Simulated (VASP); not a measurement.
ZrS:

```xyz
2
Lattice="0.0000 2.6250 2.6250 2.6250 0.0000 2.6250 2.6250 2.6250 0.0000" Properties=species:S:1:pos:R:3 pbc="T T T"
Zr    0.0000    0.0000    0.0000
S     2.6250    2.6250    2.6250
```

| Item | Value |
| --- | --- |
| Program | VASP 6.6.1 |
| Task | relaxation of cell and atoms |
| Functional | BLYP |
| Dispersion | D3(BJ) |
| Potentials or basis | VASP PAW PBE potentials, release 64 (Zr_sv, S) |
| Cutoff | 500 eV |
| k mesh | 13 × 13 × 13 |
| Occupations | fermi-dirac, width 0.1 eV |
| Spin | no spin polarisation |

At the start: pressure -4.9 GPa; volume 18.09 Å³/atom.

Q: How do energy, volume and symmetry change on relaxing?

A: Over 6 steps the energy falls by 10.7 meV/atom and the volume is 17.41 Å³/atom (-3.7 %); space group Fm-3m (No. 225, to 0.1 Å) before and after.

Step by step:
| step | energy change (eV) | largest force (eV/Å) | pressure (GPa) | volume (Å³) |
| --- | --- | --- | --- | --- |
| 1 | 0.0000 | 0.0000 | -4.89 | 36.18 |
| 2 | 0.0075 | 0.0000 | 6.59 | 33.36 |
| 3 | -0.0214 | 0.0000 | -0.05 | 34.83 |
| 4 | -0.0214 | 0.0000 | 0.06 | 34.81 |
| 5 | -0.0214 | 0.0000 | -0.05 | 34.84 |
| 6 | -0.0214 | 0.0000 | 0.00 | 34.82 |

Final structure:
```cif
data_structure
_symmetry_space_group_name_H-M 'P 1'
_symmetry_Int_Tables_number 1
_cell_length_a 3.6655
_cell_length_b 3.6655
_cell_length_c 3.6655
_cell_angle_alpha 60.000
_cell_angle_beta 60.000
_cell_angle_gamma 60.000
_cell_volume 34.82
loop_
_atom_site_label
_atom_site_type_symbol
_atom_site_fract_x
_atom_site_fract_y
_atom_site_fract_z
_atom_site_occupancy
Zr1 Zr 0.00000 0.00000 0.00000 1
S1 S 0.50000 0.50000 0.50000 1
```

Caveat: the highest band is partly filled, so the run has too few bands; the dispersion term is far too large for a dense solid, which distorts pressure and volume; the PAW data sets were made with another functional, which shifts forces and pressure a little.

Timing: the BLYP+D3(BJ) cell relaxation behind this (2 atoms in its input) took 4.2 min of wall time on one MPI rank of Intel Xeon 8481C. The command was `mpirun -np 1 vasp_std > vasp.out`. The host was shared with other jobs, which can slow a run.
